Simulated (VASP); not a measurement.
A run of VASP 6.6.1:

Contents of INCAR:

```
SYSTEM = Ga3As4Se
ALGO = Normal ; EDIFF = 1E-6
ENCUT = 500 ; GGA = PE
GGA_COMPAT = .FALSE. ; ISIF = 2
ISMEAR = 0 ; LASPH = .TRUE.
LCHARG = .FALSE. ; LREAL = .FALSE.
LWAVE = .FALSE. ; NBANDS = 42
NELM = 120 ; PREC = Accurate
SIGMA = 0.2
```

File KPOINTS:

```
k-points
0
G
  3 3 3
  0 0 0
```

File POSCAR:

```
Ga3As4Se
1.0
    5.4720691407      0.0000000000      0.0000000000
    0.0000000000      5.4720691407      0.0000000000
    0.0000000000      0.0000000000      5.4720691407
Ga As Se
3 4 1
Direct
    0.0000000000      0.5000000000      0.5000000000
    0.5000000000      0.0000000000      0.5000000000
    0.5000000000      0.5000000000      0.0000000000
    0.5000000000      0.0000000000      0.0000000000
    0.0000000000      0.5000000000      0.0000000000
    0.0000000000      0.0000000000      0.5000000000
    0.5000000000      0.5000000000      0.5000000000
    0.0000000000      0.0000000000      0.0000000000
```

Potentials or basis: VASP PAW PBE potentials, release 64 (Ga_d, As, Se).

The run is started by

```sh
$ cat potpaw_PBE.64/Ga_d/POTCAR potpaw_PBE.64/As/POTCAR potpaw_PBE.64/Se/POTCAR > POTCAR
$ mpirun -np 1 vasp_std > vasp.out
```

Hardware: 1 thread of Intel Xeon 8481C, on a shared host.

Problem. How long does it take, and how much memory?

Solution. Wall time 39 s on 1 thread of Intel Xeon 8481C, on a shared host, peak memory 0.24 GiB. Counts: scf iterations 14, k points 4.
